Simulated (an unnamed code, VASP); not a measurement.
As: VASP beside the unnamed code

```
As
1.0
     1.87975    1.08527    3.48577
    -1.87975    1.08527    3.48577
     0.00000   -2.17055    3.48577
As
2
Direct
  0.22754 0.22754 0.22754
  0.77246 0.77246 0.77246
```

Alike in both runs: task relaxation of cell and atoms; functional LDA; k mesh 15 × 15 × 15; occupations gaussian, width 0.1 eV; no spin polarisation.

|  | VASP | unnamed code |
| --- | --- | --- |
| version | VASP 6.6.1 | unnamed code |
| potentials or method | VASP PAW LDA potentials, release 64 (As), cutoff 600 eV | scalar-relativistic, plane waves, PAW |
| valence electrons in the cell | 10 | 30 |

VASP gave:

```
gap on the k mesh at the Fermi level, each at its own relaxed structure (eV) : none
relaxed volume (Å³/atom)                                                     : 20.43
relaxed cell length with the largest relative difference (Å)                 : 3.973
```

Question: Which values does the unnamed code return?

Answer: gap on the k mesh at the Fermi level, each at its own relaxed structure (eV): none; relaxed volume (Å³/atom): 20.38; relaxed cell length with the largest relative difference (Å): 3.974.

LDA's correlation is that of Perdew and Zunger in VASP and of Perdew and Wang (1992) in the unnamed code. A gap of «none» marks a metal or a gap that the smearing closes. VASP's potentials hold 10 valence electrons a cell and the unnamed code's 30, so a difference there can come from the potentials and not from the codes.

Time and hardware:

- unnamed code: 55 s of wall time on 2 threads of an Intel Xeon Platinum 8488C (Sapphire Rapids), started by `dft run input.yaml --threads 2 --pin off --max-ram 5120MiB --backend cpu --events-out ev --progress --plain --runs-dir out`.

Each run was timed once on a host shared with other jobs, which can slow it. The unnamed code's time covers its whole relaxation, of 8 steps. The unnamed code was a development build.
